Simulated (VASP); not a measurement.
# TbSbO4 (Cmmm) in VASP: a series of runs

Runs on TbSbO4. Level: PBE. Tasks: single point, relaxation of cell and atoms.

All numbers are computed with VASP 6.6.1; they aren't measurements. Logs are shortened: lines on timing, memory, paths and dates and some standing lists are left out, and cuts for length are marked.

### Step 1. The cell of the first run

Symmetry: Cmmm, No. 65, orthorhombic system. Conventional cell: a = 5.890 Å, b = 6.150 Å, c = 4.308 Å, α = 90.00°, β = 90.00°, γ = 90.00°. Tb (site symmetry mmm) has 2 O at 2.07 Å within 2.7 Å. Within 2.8 Å of Sb (site symmetry mmm) lie 8 O at 2.13 to 2.38 Å. Within 2.7 Å of O (site symmetry m2m) lie 5 O at 2.02 to 2.66 Å and 1 Tb at 2.07 Å and 2 Sb at 2.38 Å. O (site symmetry 2/m) has 2 Sb at 2.13 Å and 4 O at 2.66 Å within 2.8 Å.

The cell was generated, and may not be a known phase.

### Step 2. Single point, PBE

INCAR reads:

```
ALGO = Normal ; EDIFF = 1E-6
ENCUT = 600 ; GGA = PE
GGA_COMPAT = F ; ISIF = 2
ISMEAR = 0 ; LASPH = T
LCHARG = T ; LELF = T
LMAXMIX = 6 ; LREAL = F
LVHAR = T ; LWAVE = F
NBANDS = 28 ; NELM = 200
PREC = Accurate ; SIGMA = 0.1
```

KPOINTS reads:

```
k-points
0
Gamma
  4 4 4
```

POSCAR reads:

```
TbSbO4
1.0
    2.9448963413     -3.0752333118      0.0000000000
    2.9448963413      3.0752333118      0.0000000000
    0.0000000000      0.0000000000      4.3082240520
Tb Sb O
1 1 4
Direct
    0.0000000000      0.0000000000      0.0000000000
    0.5000000000      0.5000000000      0.5000000000
    0.3358583207      0.6641416793      0.0000000000
    0.6641416793      0.3358583207      0.0000000000
    0.5000000000      0.0000000000      0.5000000000
    0.0000000000      0.5000000000      0.5000000000
```

Potentials or basis: VASP PAW PBE potentials, release 64 (Tb_3, Sb, O), 4f in core.

On the command line:

```console
> cat potpaw_PBE.64/Tb_3/POTCAR potpaw_PBE.64/Sb/POTCAR potpaw_PBE.64/O/POTCAR > POTCAR
> mpirun -np 1 vasp_std > vasp.out
```

OUTCAR:

```text
EDIFF = 1E-6
   ENCUT = 600
   GGA = PE
   ISIF = 2
   ISMEAR = 0
   LASPH = T
   LREAL = F
   NELM = 200
   PREC = Accurate

 ion  position               nearest neighbor table
   1  0.000  0.000  0.000-   3 2.07   4 2.07   2 3.65   2 3.65   2 3.65   2 3.65   2 3.75   2 3.75
                             2 3.75   2 3.75
   2  0.500  0.500  0.500-   5 2.13   6 2.13   5 2.13   6 2.13   3 2.38   4 2.38   3 2.38   4 2.38
                             1 3.65   1 3.65   1 3.65   1 3.65   1 3.75   1 3.75   1 3.75   1 3.75
   3  0.336  0.664  0.000-   1 2.07   2 2.38   2 2.38
   4  0.664  0.336  0.000-   1 2.07   2 2.38   2 2.38
   5  0.500  0.000  0.500-   2 2.13   2 2.13
   6  0.000  0.500  0.500-   2 2.13   2 2.13

  LATTYP: Found a base centered orthorhombic cell.
 ALAT       =     5.8897926826
 B/A-ratio  =     1.0442585936
 C/A-ratio  =     0.7314729540

  Lattice vectors:

 A1 = (   2.9448963413,  -3.0752333118,   0.0000000000)
 A2 = (   2.9448963413,   3.0752333118,   0.0000000000)
 A3 = (   0.0000000000,   0.0000000000,   4.3082240520)

Analysis of symmetry for initial positions (statically):
=====================================================================
 Subroutine PRICEL returns:
 Original cell was already a primitive cell.

 Routine SETGRP: Setting up the symmetry group for a
 base centered orthorhombic supercell.

 Subroutine GETGRP returns: Found  8 space group operations
 (whereof  8 operations were pure point group operations)
 out of a pool of  8 trial point group operations.

The static configuration has the point symmetry D_2h.

Analysis of symmetry for dynamics (positions and initial velocities):
=====================================================================
 Subroutine PRICEL returns:
 Original cell was already a primitive cell.

 Routine SETGRP: Setting up the symmetry group for a
 base centered orthorhombic supercell.

 Subroutine GETGRP returns: Found  8 space group operations
 (whereof  8 operations were pure point group operations)
 out of a pool of  8 trial point group operations.

The dynamic configuration has the point symmetry D_2h.

 Subroutine INISYM returns: Found  8 space group operations
 (whereof  8 operations are pure point group operations),
 and found     1 'primitive' translations

----------------------------------------------------------------------------------------

                                     Primitive cell

  volume of cell :      78.0327

  direct lattice vectors                    reciprocal lattice vectors
     2.944896341 -3.075233312  0.000000000     0.169785263 -0.162589290  0.000000000
     2.944896341  3.075233312  0.000000000     0.169785263  0.162589290  0.000000000
     0.000000000  0.000000000  4.308224052     0.000000000  0.000000000  0.232114205

  length of vectors
     4.257872049  4.257872049  4.308224052     0.235079375  0.235079375  0.232114205

  position of ions in fractional coordinates (direct lattice)
     0.000000000  0.000000000  0.000000000
     0.500000000  0.500000000  0.500000000
     0.335858321  0.664141679  0.000000000
     0.664141679  0.335858321  0.000000000
     0.500000000  1.000000000  0.500000000
     1.000000000  0.500000000  0.500000000

  ion indices of the primitive-cell ions
   primitive index   ion index
                 1           1
                 2           2
                 3           3
                 4           4
                 5           5
                 6           6

----------------------------------------------------------------------------------------

 KPOINTS: k-points

Automatic generation of k-mesh.
 Grid dimensions read from file:
 generate k-points for:    4    4    4

 Generating k-lattice:

  Cartesian coordinates                     Fractional coordinates (reciprocal lattice)
     0.042446316 -0.040647322  0.000000000     0.250000000 -0.000000000  0.000000000
     0.042446316  0.040647322  0.000000000    -0.000000000  0.250000000  0.000000000
     0.000000000  0.000000000  0.058028551     0.000000000  0.000000000  0.250000000

  Length of vectors
     0.058769844  0.058769844  0.058028551

  Shift w.r.t. Gamma in fractional coordinates (k-lattice)
     0.000000000  0.000000000  0.000000000

 Subroutine IBZKPT returns following result:
 ===========================================

 Found     21 irreducible k-points:

 Following reciprocal coordinates:
            Coordinates               Weight
  0.000000  0.000000  0.000000      1.000000
  0.250000  0.000000  0.000000      4.000000
  0.500000  0.000000  0.000000      2.000000
  0.250000  0.250000  0.000000      2.000000
  0.500000  0.250000  0.000000      4.000000
 -0.250000  0.250000  0.000000      2.000000
[... 13 lines left out ...]
 -0.250000  0.250000  0.500000      2.000000
  0.500000  0.500000  0.500000      1.000000
   k-points           NKPTS =     21   k-points in BZ     NKDIM =     21   number of bands    NBANDS=     28
   number of dos      NEDOS =    301   number of ions     NIONS =      6
   total plane-waves  NPLWV =  46656
   dimension x,y,z NGX =    36 NGY =   36 NGZ =   36
   dimension x,y,z NGXF=    72 NGYF=   72 NGZF=   72
   ions per type =               1   1   4
   NGX,Y,Z   is equivalent  to a cutoff of  14.06, 14.06, 13.89 a.u.
   NGXF,Y,Z  is equivalent  to a cutoff of  28.11, 28.11, 27.78 a.u.
 SYSTEM =  unknown system
   PREC   = accura    normal or accurate (medium, high low for compatibility)
   ISTART =      0    job   : 0-new  1-cont  2-samecut
   ICHARG =      2    charge: 1-file 2-atom 10-const
   ISPIN  =      1    spin polarized calculation?
   LNONCOLLINEAR =      F non collinear calculations
   LSORBIT =      F    spin-orbit coupling
   LASPH  =      T    aspherical Exc in radial PAW
   ENCUT  =  600.0 eV  44.10 Ry    6.64 a.u.   8.50  8.50  8.60*2*pi/ulx,y,z
   NELM   =    200;   NELMIN=  2; NELMDL= -5     # of ELM steps
   EDIFF  = 0.1E-05   stopping-criterion for ELM
   LREAL  =      F    real-space projection
   EDIFFG = 0.1E-04   stopping-criterion for IOM
   NSW    =      0    number of steps for IOM
   IBRION =     -1    ionic relax: 0-MD 1-quasi-New 2-CG
   NFREE  =      0    steps in history (QN), initial steepest desc. (CG)
   ISIF   =      2    stress and relaxation
   ISYM   =      2    0-nonsym 1-usesym 2-fastsym
   POTIM  = 0.5000    time-step for ionic-motion
   TEBEG  =    0.0;   TEEND  =   0.0 temperature during run
   PSTRESS=    0.0 pullay stress
   NELECT =      38.0000    total number of electrons
   NUPDOWN=      -1.0000    fix difference up-down
   EMIN   =  10.00;   EMAX   =-10.00  energy-range for DOS
   EFERMI =   0.00;   METHOD = LEGACY
   ISMEAR =     0;   SIGMA  =   0.10  broadening in eV -4-tet -1-fermi 0-gaus
   EFERMI_NEDOS =   21; number of points for ismear=-14 and -15
   IALGO  =     38    algorithm
   IMIX   =      4    mixing-type and parameters
     AMIX     =   0.40;   BMIX     =  1.00
     AMIX_MAG =   1.60;   BMIX_MAG =  1.00
  volume/ion in A,a.u.               =      13.01        87.77
  Fermi-wavevector in a.u.,A,eV,Ry     =   1.287984  2.433937 22.570754  1.658904
  Thomas-Fermi vector in A             =   2.419966
   LORBIT       =      0    0 simple, 1 ext, 2 COOP (PROOUT), +10 PAW based schemes
   GGA     = PE    functional components
   LHFCALC =     F    Hartree Fock is set to
   AEXX    =    0.0000 exact exchange contribution
   IVDW    =     0    specifies the selected vdW correction
   LEPSILON=     F    determine dielectric tensor
   LRPA    =     F    only Hartree local field effects (RPA)
 non-spin polarized calculation
 Gauss-broadening in eV      SIGMA  =   0.10
  energy-cutoff  :      600.00
  volume of cell :       78.03
 maximum number of plane-waves:      2631
 NGX is ok and might be reduce to    36

 number of electron      38.0000016 magnetization

 Free energy of the ion-electron system (eV)
  ---------------------------------------------------
  ext. energy  EPLUGINS =         0.00000000
  ---------------------------------------------------
  free energy    TOTEN  =       -36.71562951 eV

  energy without entropy =      -36.69910856  energy(sigma->0) =      -36.70736903

 E-fermi :   5.3625     XC(G=0): -10.9996

 val. band max:        5.3310372981   @ k =   0.2500   0.0000   0.0000
 cond. band min:       5.3816130783   @ k =   0.2500   0.0000   0.2500
 fundamental gap:      0.0505757802
 Fermi energy:         5.3624618979

 k-point     1 :       0.0000    0.0000    0.0000
  band No.  band energies     occupation
      1     -17.3861      2.00000
      2     -17.0248      2.00000
      3     -16.9461      2.00000
      4     -14.0310      2.00000
      5     -11.9342      2.00000
      6     -11.6618      2.00000
[... 20 lines left out ...]
     27      13.2228      0.00000
     28      14.9921      0.00000

 k-point     2 :       0.2500    0.0000    0.0000
  band No.  band energies     occupation
      1     -17.4856      2.00000
      2     -17.0201      2.00000
      3     -16.9671      2.00000
      4     -13.6076      2.00000
      5     -11.9270      2.00000
      6     -11.7604      2.00000
[... 20 lines left out ...]
     27      12.7494      0.00000
     28      14.0733      0.00000

 k-point     3 :       0.5000    0.0000    0.0000
  band No.  band energies     occupation
      1     -17.5860      2.00000
      2     -17.0155      2.00000
      3     -16.9727      2.00000
      4     -12.7871      2.00000
      5     -12.6005      2.00000
      6     -11.3794      2.00000
[... 20 lines left out ...]
     27      13.1241      0.00000
     28      13.9978      0.00000

 k-point     4 :       0.2500    0.2500    0.0000
  band No.  band energies     occupation
      1     -17.4731      2.00000
      2     -17.0159      2.00000
      3     -17.0110      2.00000
      4     -13.5528      2.00000
      5     -12.0784      2.00000
      6     -12.0226      2.00000
[... 485 lines left out ...]
     27      11.2078      0.00000
     28      13.1258      0.00000

 k-point    20 :      -0.2500    0.2500    0.5000
  band No.  band energies     occupation
      1     -17.5255      2.00000
      2     -17.0961      2.00000
      3     -16.9715      2.00000
      4     -12.7829      2.00000
      5     -11.9961      2.00000
      6     -11.8180      2.00000
[... 20 lines left out ...]
     27      12.4126      0.00000
     28      13.4125      0.00000

 k-point    21 :       0.5000    0.5000    0.5000
  band No.  band energies     occupation
      1     -17.5184      2.00000
      2     -17.0635      2.00000
      3     -17.0044      2.00000
      4     -12.8228      2.00000
      5     -12.4311      2.00000
      6     -12.3130      2.00000
[... 20 lines left out ...]
     27      11.0475      0.00000
     28      11.6636      0.00000

------------------------ aborting loop because EDIFF is reached ----------------------------------------

  FORCE on cell =-STRESS in cart. coord.  units (eV):
  Direction    XX          YY          ZZ          XY          YZ          ZX
  --------------------------------------------------------------------------------------
  -------------------------------------------------------------------------------------
  Total       -0.3297033      0.1544777     -0.4105678     -0.0000000      0.0000000      0.0000000
  in kB       -6.7695136      3.1717582     -8.4298351     -0.0000000      0.0000000      0.0000000
  external PRESSURE =      -4.0091969 kB  Pullay stress =       0.0000000 kB

 VOLUME and BASIS-vectors are now :
 -----------------------------------------------------------------------------
  energy-cutoff  :      600.00
  volume of cell :       78.03
      direct lattice vectors                 reciprocal lattice vectors
     2.944896341 -3.075233312  0.000000000     0.169785263 -0.162589290  0.000000000
     2.944896341  3.075233312  0.000000000     0.169785263  0.162589290  0.000000000
     0.000000000  0.000000000  4.308224052     0.000000000  0.000000000  0.232114205

 POSITION                                       TOTAL-FORCE (eV/Angst)
 -----------------------------------------------------------------------------------
      0.00000      0.00000      0.00000         0.000000      0.000000      0.000000
      2.94490      0.00000      2.15411        -0.000000      0.000000      0.000000
      2.94490      1.00955      0.00000         0.000000     -0.264040     -0.000000
      2.94490     -1.00955      0.00000         0.000000      0.264040      0.000000
      1.47245     -1.53762      2.15411         0.000000      0.000000      0.000000
      1.47245      1.53762      2.15411         0.000000      0.000000      0.000000
 -----------------------------------------------------------------------------------
    total drift:                               -0.000000      0.000000     -0.000000

  FREE ENERGIE OF THE ION-ELECTRON SYSTEM (eV)
  ---------------------------------------------------
  free  energy   TOTEN  =       -36.7156295054 eV

  energy  without entropy=      -36.6991085555  energy(sigma->0) =      -36.70736903
```

Run time: 60 s. Hardware: 1 thread of AMD EPYC 7R13 (Zen 3), shared host; peak memory 0.21 GiB.

Results:

```yaml
Free_energy: -36.7156 eV
Pressure: -0.4 GPa
Largest_force: 0.264 eV/Å
Band_gap_on_the_k_mesh: zero (bands 19 and 20 overlap by 1.20 eV)
```

Forces on the atoms (eV/Å):
```
Tb   0.000  0.000  0.000
Sb   0.000  0.000  0.000
O    0.000 -0.264  0.000
O    0.000  0.264  0.000
O    0.000  0.000  0.000
O    0.000  0.000  0.000
```

Stress tensor (GPa, compression positive):
```
-0.68  0.00  0.00
 0.00  0.32  0.00
 0.00  0.00 -0.84
```

Levels at points of the mesh, in eV from the Fermi level:
```tsv
k point	band 16	band 17	band 18	band 19	band 20	band 21	band 22	band 23
(0.00, 0.00, 0.00)	-2.32	-2.12	-1.72	-1.02	0.88	2.10	3.17	3.43
(0.50, 0.00, 0.00)	-1.57	-1.51	-1.45	-0.92	1.02	3.23	3.39	4.19
(0.50, 0.50, 0.00)	-1.58	-0.62	-0.25	0.78	2.83	3.57	3.98	4.60
(0.00, 0.00, 0.50)	-2.24	-1.24	-0.43	-0.23	0.87	3.67	4.55	5.46
(0.50, 0.00, 0.50)	-1.52	-1.48	-1.21	-0.76	1.42	3.97	4.13	4.63
(0.50, 0.50, 0.50)	-1.33	-1.04	-0.82	0.87	1.70	2.61	3.41	4.63
```

Caveat: the k points lie up to 0.37 Å⁻¹ apart, too coarse for converged energies and pressures of a metal; spin-orbit coupling is left out, which moves the levels of the heavy elements; the 4f electrons are frozen in the core, so they carry no moment and show no levels; the run has no spin polarisation.

(Continued in part 2 of 2.)

The gap in the log of VASP goes by the Fermi energy; the results here count the filled bands.